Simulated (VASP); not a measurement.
# K2In2Ag3 (P-6m2) in VASP: single point with r2SCAN

Aim: the single point of K2In2Ag3 with r2SCAN.

Program: VASP 6.6.1. These are calculated values, not measurements. Logs are shortened: lines on timing, memory, paths and dates and some standing lists are left out, and cuts for length are marked.

### Step 1. The cell of the first run

The structure is hexagonal, space group P-6m2 (No. 187). The conventional cell has a = 6.862 Å, b = 6.862 Å, c = 6.272 Å, α = 90.00°, β = 90.00°, γ = 120.00°. K (site symmetry -6m2) has 6 Ag at 3.52 Å and 6 In at 4.24 Å within 4.6 Å. K (site symmetry -6m2) has 6 Ag at 3.45 Å and 6 In at 4.28 Å within 4.5 Å. Within 3.8 Å of In (site symmetry 3m) lie 3 Ag at 2.86 Å and 2 In at 3.02 to 3.25 Å. Ag (site symmetry mm2) has 2 Ag at 2.78 Å and 2 In at 2.86 Å and 4 K at 3.45 to 3.52 Å within 3.7 Å.

### Step 2. Single point, r2SCAN

The input, POSCAR:

```
K2In2Ag3
1.0
    6.8619874106      0.0000000000      0.0000000000
   -3.4309937053      5.9426554181      0.0000000000
    0.0000000000      0.0000000000      6.2720192304
K In Ag
2 2 3
Direct
    0.3333333333      0.6666666667      0.5000000000
    0.0000000000      0.0000000000      0.0000000000
    0.6666666667      0.3333333333      0.2589572581
    0.6666666667      0.3333333333      0.7410427419
    0.4684166011      0.5315833989      0.0000000000
    0.4684166011      0.9368332022      0.0000000000
    0.0631667978      0.5315833989      0.0000000000
```

The input, INCAR.step1:

```
ALGO = Normal
EDIFF = 1E-4
ENCUT = 520
GGA = PE
ISMEAR = 0
LASPH = True
LCHARG = False
LREAL = False
LWAVE = True
NBANDS = 48
NELM = 60
PREC = Accurate
SIGMA = 0.1
```

The input, INCAR.step2:

```
ALGO = Normal
EDIFF = 1E-6
ENCUT = 520
ISIF = 2
ISMEAR = 0
ISTART = 1
LASPH = True
LCHARG = True
LELF = True
LMIXTAU = True
LREAL = False
LVHAR = True
LWAVE = False
METAGGA = R2SCAN
NBANDS = 48
NELM = 60
PREC = Accurate
SIGMA = 0.1
```

The input, KPOINTS:

```
k-points
0
Gamma
  6 6 6
```

Potentials or basis: VASP PAW PBE potentials, release 64 (K_sv, In_d, Ag).

Command:

```bash
> cat potpaw_PBE.64/K_sv/POTCAR potpaw_PBE.64/In_d/POTCAR potpaw_PBE.64/Ag/POTCAR > POTCAR
> cp INCAR.step1 INCAR
> mpirun -np 1 vasp_std > vasp.out
> cp INCAR.step2 INCAR
> mpirun -np 1 vasp_std > vasp.out
```

OUTCAR:

```text
EDIFF = 1E-6
   ENCUT = 520
   ISIF = 2
   ISMEAR = 0
   ISTART = 1
   LASPH = True
   LREAL = False
   METAGGA = R2SCAN
   NELM = 60
   PREC = Accurate

 ion  position               nearest neighbor table
   1  0.333  0.667  0.500-   7 3.52   7 3.52   6 3.52   6 3.52   5 3.52   5 3.52
   2  0.000  0.000  0.000-   6 3.45   6 3.45   5 3.45   7 3.45   7 3.45   5 3.45
   3  0.667  0.333  0.259-   7 2.86   6 2.86   5 2.86   4 3.02   4 3.25
   4  0.667  0.333  0.741-   7 2.86   6 2.86   5 2.86   3 3.02   3 3.25
   5  0.468  0.532  0.000-   7 2.78   6 2.78   3 2.86   4 2.86   2 3.45   2 3.45   1 3.52   1 3.52

   6  0.468  0.937  0.000-   5 2.78   7 2.78   3 2.86   4 2.86   2 3.45   2 3.45   1 3.52   1 3.52

   7  0.063  0.532  0.000-   5 2.78   6 2.78   3 2.86   4 2.86   2 3.45   2 3.45   1 3.52   1 3.52

  LATTYP: Found a hexagonal cell.
 ALAT       =     6.8619874106
 C/A-ratio  =     0.9140237157

  Lattice vectors:

 A1 = (   6.8619874106,   0.0000000000,   0.0000000000)
 A2 = (  -3.4309937053,   5.9426554181,   0.0000000000)
 A3 = (   0.0000000000,   0.0000000000,   6.2720192304)

Analysis of symmetry for initial positions (statically):
=====================================================================
 Subroutine PRICEL returns:
 Original cell was already a primitive cell.

 Routine SETGRP: Setting up the symmetry group for a
 hexagonal supercell.

 Subroutine GETGRP returns: Found 12 space group operations
 (whereof 12 operations were pure point group operations)
 out of a pool of 24 trial point group operations.

The static configuration has the point symmetry D_3h.

Analysis of symmetry for dynamics (positions and initial velocities):
=====================================================================
 Subroutine PRICEL returns:
 Original cell was already a primitive cell.

 Routine SETGRP: Setting up the symmetry group for a
 hexagonal supercell.

 Subroutine GETGRP returns: Found 12 space group operations
 (whereof 12 operations were pure point group operations)
 out of a pool of 24 trial point group operations.

The dynamic configuration has the point symmetry D_3h.

 Subroutine INISYM returns: Found 12 space group operations
 (whereof 12 operations are pure point group operations),
 and found     1 'primitive' translations

----------------------------------------------------------------------------------------

                                     Primitive cell

  volume of cell :     255.7631

  direct lattice vectors                    reciprocal lattice vectors
     6.861987411  0.000000000  0.000000000     0.145730375  0.084137471  0.000000000
    -3.430993705  5.942655418  0.000000000     0.000000000  0.168274943  0.000000000
     0.000000000  0.000000000  6.272019230     0.000000000  0.000000000  0.159438287

  length of vectors
     6.861987411  6.861987411  6.272019230     0.168274943  0.168274943  0.159438287

  position of ions in fractional coordinates (direct lattice)
     0.333333333  0.666666667  0.500000000
     0.000000000  0.000000000  0.000000000
     0.666666667  0.333333333  0.258957258
     0.666666667  0.333333333  0.741042742
     0.468416601  0.531583399  0.000000000
     0.468416601  0.936833202  0.000000000
     0.063166798  0.531583399  0.000000000

  ion indices of the primitive-cell ions
   primitive index   ion index
                 1           1
                 2           2
                 3           3
                 4           4
                 5           5
                 6           6
                 7           7

----------------------------------------------------------------------------------------

 KPOINTS: k-points

Automatic generation of k-mesh.
 Grid dimensions read from file:
 generate k-points for:    6    6    6

 Generating k-lattice:

  Cartesian coordinates                     Fractional coordinates (reciprocal lattice)
     0.024288396  0.014022912  0.000000000     0.166666667  0.000000000  0.000000000
     0.000000000  0.028045824  0.000000000     0.000000000  0.166666667  0.000000000
     0.000000000  0.000000000  0.026573048     0.000000000  0.000000000  0.166666667

  Length of vectors
     0.028045824  0.028045824  0.026573048

  Shift w.r.t. Gamma in fractional coordinates (k-lattice)
     0.000000000  0.000000000  0.000000000

 Subroutine IBZKPT returns following result:
 ===========================================

 Found     28 irreducible k-points:

 Following reciprocal coordinates:
            Coordinates               Weight
  0.000000  0.000000  0.000000      1.000000
  0.166667  0.000000  0.000000      6.000000
  0.333333  0.000000  0.000000      6.000000
  0.500000 -0.000000  0.000000      3.000000
  0.166667  0.166667  0.000000      6.000000
  0.333333  0.166667  0.000000     12.000000
[... 16 lines left out ...]
  0.166667  0.000000  0.500000      6.000000
  0.333333  0.000000  0.500000      6.000000
 [... further k-points ...]
   k-points           NKPTS =     28   k-points in BZ     NKDIM =     28   number of bands    NBANDS=     48
   number of dos      NEDOS =    301   number of ions     NIONS =      7
   total plane-waves  NPLWV = 139968
   dimension x,y,z NGX =    54 NGY =   54 NGZ =   48
   dimension x,y,z NGXF=   108 NGYF=  108 NGZF=   96
   ions per type =               2   2   3
   NGX,Y,Z   is equivalent  to a cutoff of  13.08, 13.08, 12.72 a.u.
   NGXF,Y,Z  is equivalent  to a cutoff of  26.17, 26.17, 25.45 a.u.
 SYSTEM =  unknown system
   PREC   = accura    normal or accurate (medium, high low for compatibility)
   ISTART =      1    job   : 0-new  1-cont  2-samecut
   ICHARG =      0    charge: 1-file 2-atom 10-const
   ISPIN  =      1    spin polarized calculation?
   LNONCOLLINEAR =      F non collinear calculations
   LSORBIT =      F    spin-orbit coupling
   LASPH  =      T    aspherical Exc in radial PAW
   ENCUT  =  520.0 eV  38.22 Ry    6.18 a.u.  12.76 12.76 11.66*2*pi/ulx,y,z
   NELM   =     60;   NELMIN=  2; NELMDL=  0     # of ELM steps
   EDIFF  = 0.1E-05   stopping-criterion for ELM
   LREAL  =      F    real-space projection
   EDIFFG = 0.1E-04   stopping-criterion for IOM
   NSW    =      0    number of steps for IOM
   IBRION =     -1    ionic relax: 0-MD 1-quasi-New 2-CG
   NFREE  =      0    steps in history (QN), initial steepest desc. (CG)
   ISIF   =      2    stress and relaxation
   ISYM   =      2    0-nonsym 1-usesym 2-fastsym
   POTIM  = 0.5000    time-step for ionic-motion
   TEBEG  =    0.0;   TEEND  =   0.0 temperature during run
   PSTRESS=    0.0 pullay stress
   NELECT =      77.0000    total number of electrons
   NUPDOWN=      -1.0000    fix difference up-down
   EMIN   =  10.00;   EMAX   =-10.00  energy-range for DOS
   EFERMI =   0.00;   METHOD = LEGACY
   ISMEAR =     0;   SIGMA  =   0.10  broadening in eV -4-tet -1-fermi 0-gaus
   EFERMI_NEDOS =   21; number of points for ismear=-14 and -15
   IALGO  =     38    algorithm
   IMIX   =      4    mixing-type and parameters
     AMIX     =   0.40;   BMIX     =  1.00
     AMIX_MAG =   1.60;   BMIX_MAG =  1.00
  volume/ion in A,a.u.               =      36.54       246.57
  Fermi-wavevector in a.u.,A,eV,Ry     =   1.097217  2.073439 16.379846  1.203885
  Thomas-Fermi vector in A             =   2.233573
   LORBIT       =      0    0 simple, 1 ext, 2 COOP (PROOUT), +10 PAW based schemes
   METAGGA = R2SCAN    functional components
   LHFCALC =     F    Hartree Fock is set to
   AEXX    =    0.0000 exact exchange contribution
   IVDW    =     0    specifies the selected vdW correction
   LEPSILON=     F    determine dielectric tensor
   LRPA    =     F    only Hartree local field effects (RPA)
 non-spin polarized calculation
 Gauss-broadening in eV      SIGMA  =   0.10
  energy-cutoff  :      520.00
  volume of cell :      255.76
 maximum number of plane-waves:      6912
 NGX is ok and might be reduce to    54

 number of electron      77.0000004 magnetization

 Free energy of the ion-electron system (eV)
  ---------------------------------------------------
  ext. energy  EPLUGINS =         0.00000000
  ---------------------------------------------------
  free energy    TOTEN  =      -121.18851436 eV

  energy without entropy =     -121.17204340  energy(sigma->0) =     -121.18027888

 E-fermi :   2.4613     XC(G=0):  -8.2968

 val. band max:        2.4518789916   @ k =   0.3333   0.1667   0.0000
 cond. band min:       2.5187085274   @ k =   0.1667   0.0000   0.5000
 fundamental gap:      0.0668295359
 Fermi energy:         2.4612642298

 k-point     1 :       0.0000    0.0000    0.0000
  band No.  band energies     occupation
      1     -30.1511      2.00000
      2     -30.0352      2.00000
      3     -12.9233      2.00000
      4     -12.8646      2.00000
      5     -12.8646      2.00000
      6     -12.7841      2.00000
[... 40 lines left out ...]
     47       7.0363      0.00000
     48       7.0365      0.00000

 k-point     2 :       0.1667    0.0000    0.0000
  band No.  band energies     occupation
      1     -30.1511      2.00000
      2     -30.0352      2.00000
      3     -12.9233      2.00000
      4     -12.8655      2.00000
      5     -12.8650      2.00000
      6     -12.7843      2.00000
[... 40 lines left out ...]
     47       7.0139      0.00000
     48       7.2920      0.00000

 k-point     3 :       0.3333    0.0000    0.0000
  band No.  band energies     occupation
      1     -30.1511      2.00000
      2     -30.0352      2.00000
      3     -12.9232      2.00000
      4     -12.8676      2.00000
      5     -12.8657      2.00000
      6     -12.7842      2.00000
[... 40 lines left out ...]
     47       6.9041      0.00000
     48       7.5690      0.00000

 k-point     4 :       0.5000   -0.0000    0.0000
  band No.  band energies     occupation
      1     -30.1510      2.00000
      2     -30.0352      2.00000
      3     -12.9232      2.00000
      4     -12.8689      2.00000
      5     -12.8660      2.00000
      6     -12.7842      2.00000
[... 958 lines left out ...]
     47       6.2030      0.00000
     48       6.9943      0.00000

 k-point    23 :       0.1667    0.0000    0.5000
  band No.  band energies     occupation
      1     -30.1511      2.00000
      2     -30.0352      2.00000
      3     -12.9242      2.00000
      4     -12.8650      2.00000
      5     -12.8638      2.00000
      6     -12.7839      2.00000
[... 40 lines left out ...]
     47       6.2441      0.00000
     48       7.3586      0.00000

 k-point    24 :       0.3333    0.0000    0.5000
  band No.  band energies     occupation
      1     -30.1511      2.00000
      2     -30.0352      2.00000
      3     -12.9245      2.00000
      4     -12.8680      2.00000
      5     -12.8647      2.00000
      6     -12.7837      2.00000
[... 40 lines left out ...]
     47       6.7889      0.00000
     48       7.8098      0.00000

 [... further k-points ...]
[... 5 lines left out ...]
  --------------------------------------------------------------------------------------
  -------------------------------------------------------------------------------------
  Total       -1.8483664     -1.8483664     -1.6729473      0.0000000     -0.0000000      0.0000000
  in kB      -11.5787266    -11.5787266    -10.4798480      0.0000000     -0.0000000      0.0000000
  external PRESSURE =     -11.2124337 kB  Pullay stress =       0.0000000 kB

 VOLUME and BASIS-vectors are now :
 -----------------------------------------------------------------------------
  energy-cutoff  :      520.00
  volume of cell :      255.76
      direct lattice vectors                 reciprocal lattice vectors
     6.861987411  0.000000000  0.000000000     0.145730375  0.084137471  0.000000000
    -3.430993705  5.942655418  0.000000000     0.000000000  0.168274943  0.000000000
     0.000000000  0.000000000  6.272019230     0.000000000  0.000000000  0.159438287

 POSITION                                       TOTAL-FORCE (eV/Angst)
 -----------------------------------------------------------------------------------
     -0.00000      3.96177      3.13601         0.000000      0.000000     -0.000000
      0.00000      0.00000      0.00000         0.000000      0.000000     -0.000000
      3.43099      1.98089      1.62418         0.000000      0.000000     -0.122352
      3.43099      1.98089      4.64783         0.000000      0.000000      0.122352
      1.39041      3.15902      0.00000        -0.034869      0.020132      0.000000
      0.00000      5.56728      0.00000         0.000000     -0.040263     -0.000000
     -1.39041      3.15902      0.00000         0.034869      0.020132      0.000000
 -----------------------------------------------------------------------------------
    total drift:                                0.000000     -0.000000      0.000000

  FREE ENERGIE OF THE ION-ELECTRON SYSTEM (eV)
  ---------------------------------------------------
  free  energy   TOTEN  =      -121.1885143649 eV

  energy  without entropy=     -121.1720433968  energy(sigma->0) =     -121.18027888
```

It took 62 min on 1 thread of Intel Xeon 8259CL, shared host; peak memory 0.6 GiB.

Results:

```yaml
Free_energy: -121.1885 eV
Pressure: -1.1 GPa
Largest_force: 0.122 eV/Å
Band_gap_on_the_k_mesh: zero (an odd number of electrons rules out a gap without spin polarisation)
```

Forces on the atoms (eV/Å):
```
K    0.000  0.000  0.000
K    0.000  0.000  0.000
In   0.000  0.000 -0.122
In   0.000  0.000  0.122
Ag  -0.035  0.020  0.000
Ag   0.000 -0.040  0.000
Ag   0.035  0.020  0.000
```

Stress tensor (GPa, compression positive):
```
-1.16  0.00  0.00
 0.00 -1.16  0.00
 0.00  0.00 -1.05
```

Caveat: the PAW data sets were made with another functional, which shifts forces and pressure a little; spin-orbit coupling is left out, which moves the levels of the heavy elements.

The gap in the log of VASP goes by the Fermi energy; the results here count the filled bands.